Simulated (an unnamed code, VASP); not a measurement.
**AlGaN2: VASP beside the unnamed code**

INCAR

```
SYSTEM = AlGaN2
PREC = Accurate ; ENCUT = 520
EDIFF = 1E-7 ; ISMEAR = -1
SIGMA = 0.02 ; LREAL = .False.
LASPH = .True. ; NELM = 100
ALGO = Normal ; ISIF = 2
LWAVE = .False. ; LCHARG = .False.
GGA = PE ; NBANDS = 21
```

KPOINTS

```
Automatic mesh
0
Gamma
  10 10 10
  0 0 0
```

File POSCAR:

```
AlGaN2
1.0
    1.4383990352      0.8051972736      4.7706944216
   -1.4821554824      0.8809856634      4.7706944216
    0.0437564472     -1.6861829369      4.7706944216
Al Ga N
1 1 2
Direct
    1.0000000000      0.0000000000      0.0000000000
    0.5000000000      0.5000000000      0.5000000000
    0.2549582007      0.2508339849      0.2543358931
    0.7450417993      0.7491660151      0.7456641069
```

Input for the unnamed code:

```yaml
crystal:
  lattice:
    - [1.4383990352, 0.8051972736, 4.7706944216]
    - [-1.4821554824, 0.8809856634, 4.7706944216]
    - [0.0437564472, -1.6861829369, 4.7706944216]
  atoms:
    - { symbol: Al, position: [1.0, 0.0, 0.0] }
    - { symbol: Ga, position: [0.5, 0.5, 0.5] }
    - { symbol: "N", position: [0.2549582007, 0.2508339849, 0.2543358931] }
    - { symbol: "N", position: [0.7450417993, 0.7491660151, 0.7456641069] }
kpoints:
  mp_grid: { grid: [10, 10, 10] }
  band_path:
    path:
      - [0.0, 0.0, 0.0]
      - [0.5, 0.5, 0.5]
      - [0.8125126523, 0.1874873477, 0.5]
      - [0.5, -0.1874873477, 0.1874873477]
      - [0.5, 0.0, 0.0]
      - [0.3437436739, -0.3437436739, 0.0]
      - [0.6562563261, 0.0, 0.3437436739]
      - [0.5, 0.0, 0.5]
      - [0.010417, -0.098958, 0.111979]
      - [0.0, 0.5, 0.5]
    npoints: 1
hamiltonian:
  xc: pbe
scf:
  occupations: { method: fermi_dirac, width: 0.02 }
  n_extra_bands: 5
output:
  forces: true
  stress: true
  eigenvalues: true
```

Change from the starting cell: shear_xy strain -5.2%.

Alike in both runs: task single point; functional PBE; k mesh 10 × 10 × 10; occupations fermi-dirac, width 0.02 eV; no spin polarisation.

|  | VASP | unnamed code |
| --- | --- | --- |
| version | VASP 6.6.1 | unnamed code |
| potentials or method | VASP PAW PBE potentials, release 64 (Al, Ga_d, N) | plane waves, PAW |
| plane-wave cutoff (eV) | 520 | 420 |
| valence electrons in the cell | 26 | 26 |

|  | VASP | unnamed code | unnamed code less VASP |
| --- | --- | --- | --- |
| gap on the k mesh at the Fermi level (eV) | 2.07 | 2.09 | +0.016 |
| pressure (GPa) | 8.3 | 7.9 | -0.32 |
| traceless stress, the component that is largest in VASP (GPa) | 11.09 | 11.10 | +0.011 |
| rms of the force components (eV/Å) | 0.073 | 0.054 | -0.0197 |

Atom by atom the forces differ by 0.020 eV/Å (rms over components).

Time and hardware:

- unnamed code: 2.5 s of wall time on 4 threads (processor not recorded), started by `dft run input.yaml --threads 4 --pin off --max-ram 3686MiB --backend cpu --events-out ev --progress --plain --runs-dir out`.

Each run was timed once on a shared host, so it is rough. A run may also have computed things that aren't shown. The unnamed code was a development build. These times show the scale of the cost.
